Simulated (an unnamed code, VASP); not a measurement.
**BaHgI4: VASP beside the unnamed code**

```
CELL_PARAMETERS angstrom
8.21728 0.00000 0.01106
0.00000 4.74225 0.00000
-0.02020 0.00000 7.97631
ATOMIC_POSITIONS crystal
Ba 0.50000 0.50000 0.00000
Hg 0.00000 0.00000 0.00000
I 0.30251 0.00000 0.23676
I 0.13499 0.50000 0.78246
I 0.86501 0.50000 0.21754
I 0.69749 0.00000 0.76324
```

Change from the starting cell: species swapped into the ZrTiSe4 type (P2/m, No. 10).

Alike in both runs: functional PBE; k mesh 2 × 3 × 2; occupations gaussian, width 0.15 eV; no spin polarisation.

The unnamed code relaxed the structure, and its values are those at the end. VASP's run is a single point on that final structure, the one shown.

|  | VASP | unnamed code |
| --- | --- | --- |
| version | VASP 6.6.1 | unnamed code |
| potentials or method | VASP PAW PBE potentials, release 64 (Ba_sv, Hg, I) | scalar-relativistic, plane waves, PAW |
| plane-wave cutoff (eV) | 520 | 420 |
| valence electrons in the cell | 50 | 98 |

|  | VASP | unnamed code | unnamed code less VASP |
| --- | --- | --- | --- |
| gap on the k mesh at the Fermi level (eV) | 1.29 | 1.31 | +0.015 |
| least direct gap on the mesh (eV) | 1.33 | 1.34 | +0.012 |
| pressure (GPa) | 0.1 | 0.0 | -0.14 |
| rms of the force components (eV/Å) | 0.023 | 0.018 | -0.0042 |

VASP's potentials hold 50 valence electrons a cell and the unnamed code's 98, so a difference there can come from the potentials and not from the codes.

The k mesh is coarse, so the values compare programs but aren't converged. Spin-orbit coupling is off throughout.

Time and hardware:

|  | VASP | unnamed code |
| --- | --- | --- |
| wall time | not given | 52 s |
| run on | 1 core | 1 thread |
| processor | AMD EPYC 7R43 (Zen 3) | Arm Neoverse V1 |
| launch command | `mpirun -np 1 vasp_std > vasp.out` | `dft run input.yaml --threads 1 --pin off --max-ram 2560MiB --backend cpu --events-out ev --progress --plain --runs-dir out` |

Each time is that of a single run on a host shared with other jobs, which can slow it. The unnamed code's time covers its whole relaxation, of 5 steps. The unnamed code was a development build.
